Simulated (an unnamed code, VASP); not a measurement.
## Ru in VASP and in the unnamed code

```
Ru
1.0
     2.70289    0.00000    0.00000
    -1.35145    2.34077    0.00000
     0.00000    0.00000   20.26440
Ru
3
Direct
  0.00000 0.00000 0.39865
  0.33333 0.66667 0.50000
  0.00000 0.00000 0.60135
```

Alike in both runs: functional r2SCAN; k mesh 15 × 15 × 1; occupations fermi-dirac, width 0.05 eV; no spin polarisation.

The unnamed code relaxed the structure, and its values are those at the end. VASP's run is a single point on that final structure, the one shown.

|  | VASP | unnamed code |
| --- | --- | --- |
| version | VASP 6.6.1 | unnamed code |
| potentials or method | VASP PAW PBE potentials, release 64 (Ru_sv) | PAW with the unnamed code's default frozen-core files, scalar-relativistic |
| plane-wave cutoff (eV) | 460 | 500 |
| valence electrons in the cell | 48 | 48 |

|  | VASP | unnamed code | unnamed code less VASP |
| --- | --- | --- | --- |
| rms of the force components (eV/Å) | 0.006 | 0.000 | -0.0056 |

VASP's potentials were made for PBE, not for r2SCAN. With one functional, cell and mesh, what is left measures potentials, basis and numerics. The unnamed code's warnings: stress scf threshold loose, xc potential rough in thin density.

How long it took:

|  | VASP | unnamed code |
| --- | --- | --- |
| wall time | not given | 100 s |
| run on | 1 core | 1 thread |
| processor | AMD EPYC 7R13 (Zen 3) | Intel Xeon Platinum 8488C (Sapphire Rapids) |
| launch command | `mpirun -np 1 vasp_std > vasp.out` | `dft run input.yaml --threads 1 --pin off --max-ram 3584MiB --backend cpu --events-out ev --progress --plain --runs-dir out` |

Each time is that of a single run on a shared host, so it is rough. The unnamed code's time covers its whole relaxation, of 4 steps. The unnamed code was a development build.
